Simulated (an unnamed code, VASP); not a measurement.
# ZrGa2Se2 in VASP and in the unnamed code

```xyz
5
Lattice="-2.6191 2.6191 3.9051 2.6191 -2.6191 3.9051 2.6191 2.6191 -3.9051" Properties=species:S:1:pos:R:3 pbc="T T T"
Zr    0.0000    0.0000    0.0000
Ga    0.0000    0.0000    2.7097
Ga    0.0000    0.0000    5.1006
Se    0.0000    2.6191    1.9526
Se    2.6191    0.0000    1.9526
```

Change from the starting cell: species swapped into the SmGe2Rh2 type (I4/mmm, No. 139).

Alike in both runs: functional PBE; k mesh 10 × 10 × 10; occupations gaussian, width 0.1 eV; collinear spin.

The unnamed code relaxed the structure, and its values are those at the end. VASP's run is a single point on that final structure, the one shown.

|  | VASP | unnamed code |
| --- | --- | --- |
| version | VASP 6.6.1 | unnamed code |
| potentials or method | VASP PAW PBE potentials, release 64 (Zr_sv, Ga_d, Se) | scalar-relativistic, plane waves, PAW |
| plane-wave cutoff (eV) | 520 | 420 |
| valence electrons in the cell | 50 | 70 |

The unnamed code gave:

- gap on the k mesh at the Fermi level (eV): none
- pressure (GPa): 0.0
- net moment per atom (μB): 0.15
- size of the moment on the site where the two differ most (μB): 0.39

**Question.** What did VASP give for the same quantities?

**Answer.** gap on the k mesh at the Fermi level (eV): none; pressure (GPa): 0.1; net moment per atom (μB): 0.15; size of the moment on the site where the two differ most (μB): 0.46.

Site moments also hang on the region over which each program counts them. A gap of «none» marks a metal or a gap that the smearing closes. With one functional, cell and mesh, what is left measures potentials, basis and numerics. VASP's potentials hold 50 valence electrons a cell and the unnamed code's 70, so a difference there can come from the potentials and not from the codes.

Run times:

|  | VASP | unnamed code |
| --- | --- | --- |
| wall time | not given | 220 s |
| run on | 4 cores (one MPI rank each) | 1 thread |
| processor | virtual AMD Turin | Intel Xeon Platinum 8375C (Ice Lake) |
| launch command | `mpirun -np 4 vasp_std > vasp.out` | `dft run input.yaml --threads 1 --pin off --max-ram 2560MiB --backend cpu --events-out ev --progress --plain --runs-dir out` |

Each time is that of a single run on a host shared with other jobs, which can slow it. The unnamed code's time covers its whole relaxation, of 4 steps. The unnamed code was a development build.
